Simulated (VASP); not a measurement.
# GaN (Pm) in VASP: further runs

The runs below take GaN through single point, with PBE.

Program: VASP 6.6.1. These are calculated values, not measurements. Logs are shortened: lines on timing, memory, paths and dates and some standing lists are left out, and cuts for length are marked.

### Step 1. The cell of the first run

The structure is monoclinic, space group Pm (No. 6). The conventional cell has a = 5.243 Å, b = 3.218 Å, c = 11.158 Å, α = 90.00°, β = 92.24°, γ = 90.00°. Ga (site symmetry m) has 4 N at 1.97 to 1.98 Å within 2.6 Å. Within 2.5 Å of Ga (site symmetry m) lie 4 N at 1.87 to 1.98 Å. Within 2.6 Å of Ga (site symmetry m) lie 4 N at 1.97 to 1.98 Å. Ga (site symmetry m) has 4 N at 1.97 to 1.98 Å within 2.6 Å. Within 2.6 Å of Ga (site symmetry m) lie 4 N at 1.97 to 2.15 Å. Within 2.6 Å of Ga (site symmetry m) lie 4 N at 1.97 to 1.98 Å. Ga (site symmetry m) has 4 N at 1.97 to 1.98 Å within 2.6 Å. Within 2.6 Å of Ga (site symmetry m) lie 4 N at 1.97 to 1.98 Å.

### Step 2. Single point, PBE

File INCAR:

```
SYSTEM = GaN
PREC = Accurate ; ENCUT = 520
EDIFF = 1E-7 ; ISMEAR = 0
SIGMA = 0.05 ; LREAL = Auto
LASPH = .True. ; NELM = 60
ALGO = Normal ; ISIF = 2
LWAVE = .False. ; LCHARG = .False.
GGA = PE ; NBANDS = 86
```

File KPOINTS:

```
regular mesh
0
Gamma
  8 5 3
  0 0 0
```

File POSCAR:

```
GaN
1.0
    1.6092144556     -2.7872411973      0.0000000000
    0.0000000000      0.0000000000     -5.2430304416
    9.6552867333      5.5744823947     -0.4367444358
Ga N
8 8
Direct
    0.5000000000     -0.0685483537      0.8333333333
    1.0000000000     -0.0060733537      0.0833333333
    0.5000000000     -0.0268983537      0.3333333333
    0.0000000000     -0.0477233537      0.5833333333
    1.0000000000      0.4245099797      0.9166666667
    0.5000000000      0.4869849797      0.1666666667
    1.0000000000      0.4661599797      0.4166666667
    0.5000000000      0.4453349797      0.6666666667
    0.5000000000      0.5547150203      0.8333333333
    1.0000000000      0.6171900203      0.0833333333
    0.5000000000      0.5963650203      0.3333333333
    0.0000000000      0.5755400203      0.5833333333
    1.0000000000      0.0477733537      0.9166666667
    0.5000000000      0.1102483537      0.1666666667
    1.0000000000      0.0894233537      0.4166666667
    0.5000000000      0.0685983537      0.6666666667
```

Potentials or basis: VASP PAW PBE potentials, release 64 (Ga_d, N).

The run is started by

```bash
$ cat potpaw_PBE.64/Ga_d/POTCAR potpaw_PBE.64/N/POTCAR > POTCAR
$ mpirun -np 1 vasp_std > vasp.out
```

OUTCAR:

```text
SYSTEM = GaN
   PREC = Accurate
   ENCUT = 520
   EDIFF = 1E-7
   ISMEAR = 0
   LREAL = Auto
   LASPH = .True.
   NELM = 60
   ISIF = 2
   GGA = PE

 ion  position               nearest neighbor table
   1  0.500  0.931  0.833-  16 1.97  13 1.97  13 1.97   9 1.98
   2  0.000  0.994  0.083-  13 1.87  14 1.97  14 1.97  10 1.98   5 2.87
   3  0.500  0.973  0.333-  14 1.97  15 1.97  15 1.97  11 1.98
   4  0.000  0.952  0.583-  15 1.97  16 1.97  16 1.97  12 1.98
   5  0.000  0.425  0.917-   9 1.97   9 1.97  13 1.98  10 2.15   2 2.87
   6  0.500  0.487  0.167-  11 1.97  10 1.97  10 1.97  14 1.98
   7  0.000  0.466  0.417-  12 1.97  11 1.97  11 1.97  15 1.98
   8  0.500  0.445  0.667-   9 1.97  12 1.97  12 1.97  16 1.98
   9  0.500  0.555  0.833-   8 1.97   5 1.97   5 1.97   1 1.98
  10  0.000  0.617  0.083-   6 1.97   6 1.97   2 1.98   5 2.15
  11  0.500  0.596  0.333-   6 1.97   7 1.97   7 1.97   3 1.98
  12  0.000  0.576  0.583-   7 1.97   8 1.97   8 1.97   4 1.98
  13  0.000  0.048  0.917-   2 1.87   1 1.97   1 1.97   5 1.98
  14  0.500  0.110  0.167-   3 1.97   2 1.97   2 1.97   6 1.98
  15  0.000  0.089  0.417-   4 1.97   3 1.97   3 1.97   7 1.98
  16  0.500  0.069  0.667-   1 1.97   4 1.97   4 1.97   8 1.98

  LATTYP: Found a simple monoclinic cell.
 ALAT       =     5.2430304416
 B/A-ratio  =     0.6138489843
 C/A-ratio  =     2.1280662104
 COS(beta)  =    -0.0391435189

  Lattice vectors:

 A1 = (   0.0000000000,   0.0000000000,  -5.2430304416)
 A2 = (   1.6092144556,  -2.7872411973,   0.0000000000)
 A3 = (  -9.6552867333,  -5.5744823947,   0.4367444358)

Analysis of symmetry for initial positions (statically):
=====================================================================
 Subroutine PRICEL returns:
 Original cell was already a primitive cell.

 Routine SETGRP: Setting up the symmetry group for a
 simple monoclinic supercell.

 Subroutine GETGRP returns: Found  2 space group operations
 (whereof  2 operations were pure point group operations)
 out of a pool of  4 trial point group operations.

The static configuration has the point symmetry C_1h.

Analysis of symmetry for dynamics (positions and initial velocities):
=====================================================================
 Subroutine PRICEL returns:
 Original cell was already a primitive cell.

 Routine SETGRP: Setting up the symmetry group for a
 simple monoclinic supercell.

 Subroutine GETGRP returns: Found  2 space group operations
 (whereof  2 operations were pure point group operations)
 out of a pool of  4 trial point group operations.

The dynamic configuration has the point symmetry C_1h.

 Subroutine INISYM returns: Found  2 space group operations
 (whereof  2 operations are pure point group operations),
 and found     1 'primitive' translations

----------------------------------------------------------------------------------------

                                     Primitive cell

  volume of cell :     188.1312

  direct lattice vectors                    reciprocal lattice vectors
     1.609214456 -2.787241197  0.000000000     0.155355303 -0.269083279  0.000000000
     0.000000000  0.000000000 -5.243030442    -0.006470548 -0.003735773 -0.190729390
     9.655286733  5.574482395 -0.436744436     0.077677652  0.044847213  0.000000000

  length of vectors
     3.218428911  5.243030442 11.157515923     0.310710607  0.190875678  0.089694426

  position of ions in fractional coordinates (direct lattice)
     0.500000000  0.931451646  0.833333333
     0.000000000  0.993926646  0.083333333
     0.500000000  0.973101646  0.333333333
     0.000000000  0.952276646  0.583333333
     0.000000000  0.424509980  0.916666667
     0.500000000  0.486984980  0.166666667
[... 8 lines left out ...]
     0.000000000  0.089423354  0.416666667
     0.500000000  0.068598354  0.666666667

  ion indices of the primitive-cell ions
   primitive index   ion index
                 1           1
                 2           2
                 3           3
                 4           4
                 5           5
                 6           6
[... 8 lines left out ...]
                15          15
                16          16

----------------------------------------------------------------------------------------

 KPOINTS: regular mesh

Automatic generation of k-mesh.
 Grid dimensions read from file:
 generate k-points for:    8    5    3

 Generating k-lattice:

  Cartesian coordinates                     Fractional coordinates (reciprocal lattice)
     0.019419413 -0.033635410  0.000000000     0.125000000  0.000000000  0.000000000
    -0.001294110 -0.000747155 -0.038145878     0.000000000  0.200000000  0.000000000
     0.025892551  0.014949071  0.000000000     0.000000000  0.000000000  0.333333333

  Length of vectors
     0.038838826  0.038175136  0.029898142

  Shift w.r.t. Gamma in fractional coordinates (k-lattice)
     0.000000000  0.000000000  0.000000000

 Subroutine IBZKPT returns following result:
 ===========================================

 Found     40 irreducible k-points:

 Following reciprocal coordinates:
            Coordinates               Weight
  0.000000  0.000000  0.000000      1.000000
  0.125000  0.000000  0.000000      2.000000
  0.250000  0.000000  0.000000      2.000000
  0.375000  0.000000  0.000000      2.000000
  0.500000  0.000000  0.000000      1.000000
  0.000000  0.200000  0.000000      2.000000
[... 16 lines left out ...]
  0.250000  0.200000  0.333333      4.000000
  0.375000  0.200000  0.333333      4.000000
 [... further k-points ...]
   k-points           NKPTS =     40   k-points in BZ     NKDIM =     40   number of bands    NBANDS=     86
   number of dos      NEDOS =    301   number of ions     NIONS =     16
   total plane-waves  NPLWV =  80640
   dimension x,y,z NGX =    24 NGY =   40 NGZ =   84
   dimension x,y,z NGXF=    48 NGYF=   80 NGZF=  168
   ions per type =               8   8
   NGX,Y,Z   is equivalent  to a cutoff of  12.40, 12.68, 12.52 a.u.
   NGXF,Y,Z  is equivalent  to a cutoff of  24.79, 25.37, 25.03 a.u.
 SYSTEM =  GaN
   PREC   = accura    normal or accurate (medium, high low for compatibility)
   ISTART =      0    job   : 0-new  1-cont  2-samecut
   ICHARG =      2    charge: 1-file 2-atom 10-const
   ISPIN  =      1    spin polarized calculation?
   LNONCOLLINEAR =      F non collinear calculations
   LSORBIT =      F    spin-orbit coupling
   LASPH  =      T    aspherical Exc in radial PAW
   ENCUT  =  520.0 eV  38.22 Ry    6.18 a.u.   5.98  9.75 20.75*2*pi/ulx,y,z
   NELM   =     60;   NELMIN=  2; NELMDL= -5     # of ELM steps
   EDIFF  = 0.1E-06   stopping-criterion for ELM
   LREAL  =      T    real-space projection
   EDIFFG = 0.1E-05   stopping-criterion for IOM
   NSW    =      0    number of steps for IOM
   IBRION =     -1    ionic relax: 0-MD 1-quasi-New 2-CG
   NFREE  =      0    steps in history (QN), initial steepest desc. (CG)
   ISIF   =      2    stress and relaxation
   ISYM   =      2    0-nonsym 1-usesym 2-fastsym
   POTIM  = 0.5000    time-step for ionic-motion
   TEBEG  =    0.0;   TEEND  =   0.0 temperature during run
   PSTRESS=    0.0 pullay stress
   NELECT =     144.0000    total number of electrons
   NUPDOWN=      -1.0000    fix difference up-down
   EMIN   =  10.00;   EMAX   =-10.00  energy-range for DOS
   EFERMI =   0.00;   METHOD = LEGACY
   ISMEAR =     0;   SIGMA  =   0.05  broadening in eV -4-tet -1-fermi 0-gaus
   EFERMI_NEDOS =   21; number of points for ismear=-14 and -15
   IALGO  =     38    algorithm
   IMIX   =      4    mixing-type and parameters
     AMIX     =   0.40;   BMIX     =  1.00
     AMIX_MAG =   1.60;   BMIX_MAG =  1.00
  volume/ion in A,a.u.               =      11.76        79.35
  Fermi-wavevector in a.u.,A,eV,Ry     =   1.497529  2.829920 30.512351  2.242595
  Thomas-Fermi vector in A             =   2.609406
   LORBIT       =      0    0 simple, 1 ext, 2 COOP (PROOUT), +10 PAW based schemes
   GGA     = PE    functional components
   LHFCALC =     F    Hartree Fock is set to
   AEXX    =    0.0000 exact exchange contribution
   IVDW    =     0    specifies the selected vdW correction
   LEPSILON=     F    determine dielectric tensor
   LRPA    =     F    only Hartree local field effects (RPA)
 non-spin polarized calculation
 Gauss-broadening in eV      SIGMA  =   0.05
  energy-cutoff  :      520.00
  volume of cell :      188.13
 maximum number of plane-waves:      5104
 NGX is ok and might be reduce to    24
   NGX = 11   NGY = 19   NGZ = 41

 number of electron     143.9999999 magnetization

 Free energy of the ion-electron system (eV)
  ---------------------------------------------------
  ext. energy  EPLUGINS =         0.00000000
  ---------------------------------------------------
  free energy    TOTEN  =       -96.72729244 eV

  energy without entropy =      -96.72729244  energy(sigma->0) =      -96.72729244

 E-fermi :   5.4527     XC(G=0): -11.5199

 val. band max:        5.1704972408   @ k =   0.0000   0.0000   0.0000
 cond. band min:       6.6383139028   @ k =   0.0000   0.0000   0.0000
 fundamental gap:      1.4678166619
 Fermi energy:         5.4527447816

 k-point     1 :       0.0000    0.0000    0.0000
  band No.  band energies     occupation
      1     -10.8078      2.00000
      2     -10.3969      2.00000
      3     -10.2415      2.00000
      4     -10.0032      2.00000
      5      -9.9118      2.00000
      6      -9.8718      2.00000
[... 76 lines left out ...]
     83      12.2756      0.00000
     84      13.2369      0.00000

 k-point     2 :       0.1250    0.0000    0.0000
  band No.  band energies     occupation
      1     -10.7096      2.00000
      2     -10.3373      2.00000
      3     -10.1844      2.00000
      4      -9.9830      2.00000
      5      -9.8904      2.00000
      6      -9.8556      2.00000
[... 1903 lines left out ...]
     83      12.4607      0.00000
     84      12.5361      0.00000

 k-point    24 :       0.3750    0.2000    0.3333
  band No.  band energies     occupation
      1     -10.2525      2.00000
      2     -10.0327      2.00000
      3      -9.9303      2.00000
      4      -9.8769      2.00000
      5      -9.8300      2.00000
      6      -9.7765      2.00000
[... 76 lines left out ...]
     83      12.1279      0.00000
     84      12.3331      0.00000

 [... further k-points ...]

 [bands above 84 left out]

------------------------ aborting loop because EDIFF is reached ----------------------------------------

  FORCE on cell =-STRESS in cart. coord.  units (eV):
  Direction    XX          YY          ZZ          XY          YZ          ZX
  --------------------------------------------------------------------------------------
  -------------------------------------------------------------------------------------
  Total        0.9830231      0.2921015      0.1315872      0.5983557      2.1465813      3.7179902
  in kB        8.3716964      2.4876167      1.1206329      5.0957625     18.2808792     31.6634315
  external PRESSURE =       3.9933153 kB  Pullay stress =       0.0000000 kB

 VOLUME and BASIS-vectors are now :
 -----------------------------------------------------------------------------
  energy-cutoff  :      520.00
  volume of cell :      188.13
      direct lattice vectors                 reciprocal lattice vectors
     1.609214456 -2.787241197  0.000000000     0.155355303 -0.269083279  0.000000000
     0.000000000  0.000000000 -5.243030442    -0.006470548 -0.003735773 -0.190729390
     9.655286733  5.574482395 -0.436744436     0.077677652  0.044847213  0.000000000

 POSITION                                       TOTAL-FORCE (eV/Angst)
 -----------------------------------------------------------------------------------
      8.85068      3.25178     -5.24758         0.103176      0.059569      0.144088
      0.80461      0.46454     -5.24758         0.985422      0.568934      1.253534
      4.02304      0.46454     -5.24758         0.011949      0.006899      0.100630
      5.63225      3.25178     -5.24758        -0.076783     -0.044331      0.041464
      8.85068      5.10994     -2.62607         0.187552      0.108283     -1.402965
      2.41382     -0.46454     -2.62607        -0.109640     -0.063300     -0.269201
[... 8 lines left out ...]
      4.02304      2.32270     -0.65083         0.031489      0.018180     -0.010285
      7.24147      2.32270     -0.65083         0.102310      0.059069      0.020231
 -----------------------------------------------------------------------------------
    total drift:                               -0.001267     -0.000731     -0.000259

  FREE ENERGIE OF THE ION-ELECTRON SYSTEM (eV)
  ---------------------------------------------------
  free  energy   TOTEN  =       -96.7272924378 eV

  energy  without entropy=      -96.7272924378  energy(sigma->0) =      -96.72729244
```

Run time: 29 min. Hardware: 1 thread of Intel Xeon 8259CL, shared host; peak memory 0.53 GiB.

What came out:

```
Free energy            : -96.7273 eV
Pressure               : 0.4 GPa
Largest force          : 1.704 eV/Å
Band gap on the k mesh : 1.47 eV
```

Forces on the atoms (eV/Å):
```
Ga   0.103  0.060  0.144
Ga   0.985  0.569  1.254
Ga   0.012  0.007  0.101
Ga  -0.077 -0.044  0.041
Ga   0.188  0.108 -1.403
Ga  -0.110 -0.063 -0.269
Ga  -0.108 -0.063 -0.063
Ga  -0.043 -0.025 -0.022
N   -0.018 -0.010 -0.068
N   -0.198 -0.114  1.540
N    0.179  0.104 -0.019
N    0.078  0.045  0.004
N   -0.956 -0.552 -1.298
N   -0.170 -0.098  0.048
N    0.031  0.018 -0.010
N    0.102  0.059  0.020
```

Levels at points of the mesh, in eV from the valence-band top:
```
           k point  band 69  band 70  band 71  band 72  band 73  band 74  band 75  band 76
(0.00, 0.00, 0.00)    -0.56    -0.22    -0.11     0.00     1.47     3.82     3.90     3.96
(0.50, 0.00, 0.00)    -1.98    -1.83    -1.15    -0.91     4.61     4.70     4.79     5.20
```

Caveat: forces of over 1 eV/Å act on the atoms, so gaps and moduli don't describe the material at rest.

### Step 3. Single point, PBE

File INCAR:

```
PREC = Accurate
ENCUT = 520
EDIFF = 1E-6
ISMEAR = 0
SIGMA = 0.05
LREAL = Auto
LASPH = True
NELM = 60
ALGO = Normal
ISIF = 2
LWAVE = False
LCHARG = True
GGA = PE
LELF = True
LVHAR = True
NBANDS = 86
```

File KPOINTS:

```
regular mesh
0
Gamma
  8 5 3
```

File POSCAR:

```
GaN
1.0
    1.6092144556     -2.7872411973      0.0000000000
    0.0000000000      0.0000000000     -5.2430304416
    9.6552867333      5.5744823947     -1.7475020462
Ga N
8 8
Direct
    0.5000000000     -0.2768816870      0.8333333333
    1.0000000000     -0.0269066870      0.0833333333
    0.5000000000     -0.1102316870      0.3333333333
    0.0000000000     -0.1935566870      0.5833333333
    1.0000000000      0.1953433130      0.9166666667
    0.5000000000      0.4453183130      0.1666666667
    1.0000000000      0.3619933130      0.4166666667
    0.5000000000      0.2786683130      0.6666666667
    0.5000000000      0.3463816870      0.8333333333
    1.0000000000      0.5963566870      0.0833333333
    0.5000000000      0.5130316870      0.3333333333
    0.0000000000      0.4297066870      0.5833333333
    1.0000000000     -0.1813933130      0.9166666667
    0.5000000000      0.0685816870      0.1666666667
    1.0000000000     -0.0147433130      0.4166666667
    0.5000000000     -0.0980683130      0.6666666667
```

Potentials or basis: VASP PAW PBE potentials, release 64 (Ga_d, N).

The run is started by

```bash
$ cat potpaw_PBE.64/Ga_d/POTCAR potpaw_PBE.64/N/POTCAR > POTCAR
$ mpirun -np 1 vasp_std > vasp.out
```

It took 41 min on 1 thread of Intel Xeon 8259CL, shared host; peak memory 0.52 GiB.

The run converged. Its results:

```
Free energy            : -91.2631 eV
Pressure               : 5.9 GPa
Largest force          : 5.981 eV/Å
Band gap on the k mesh : zero (bands 72 and 73 overlap by 0.16 eV)
```

Forces in eV/Å, atoms in the order of the input:
```
Ga   0.379  0.219  0.194
Ga   4.826  2.786  1.984
Ga  -0.070 -0.040  0.012
Ga  -0.024 -0.014  0.026
Ga  -4.318 -2.493 -3.304
Ga  -0.700 -0.404  0.157
Ga  -0.065 -0.038  0.060
Ga  -0.051 -0.029  0.023
N   -0.188 -0.109 -0.038
N    1.442  0.832  0.079
N    0.112  0.065 -0.032
N    0.022  0.013 -0.014
N   -2.063 -1.191  0.996
N    0.598  0.345 -0.054
N    0.079  0.045 -0.033
N    0.021  0.012 -0.056
```

Stress tensor (GPa, compression positive):
```
9.24 4.31 2.89
4.31 4.27 1.67
2.89 1.67 4.08
```

Levels at points of the mesh, in eV from the Fermi level:
| k point | band 69 | band 70 | band 71 | band 72 | band 73 | band 74 | band 75 | band 76 |
| --- | --- | --- | --- | --- | --- | --- | --- | --- |
| (0.00, 0.00, 0.00) | -1.60 | -1.47 | -1.35 | -0.63 | 0.05 | 1.72 | 2.68 | 3.09 |
| (0.50, 0.00, 0.00) | -2.98 | -2.92 | -2.73 | -0.27 | 0.04 | 3.18 | 4.03 | 4.22 |

Caveat: the cell stands under pressure; semilocal functionals underestimate gaps, so a narrow gap can read as zero; forces of over 1 eV/Å act on the atoms, so gaps and moduli don't describe the material at rest.

(Continued in part 2 of 2.)
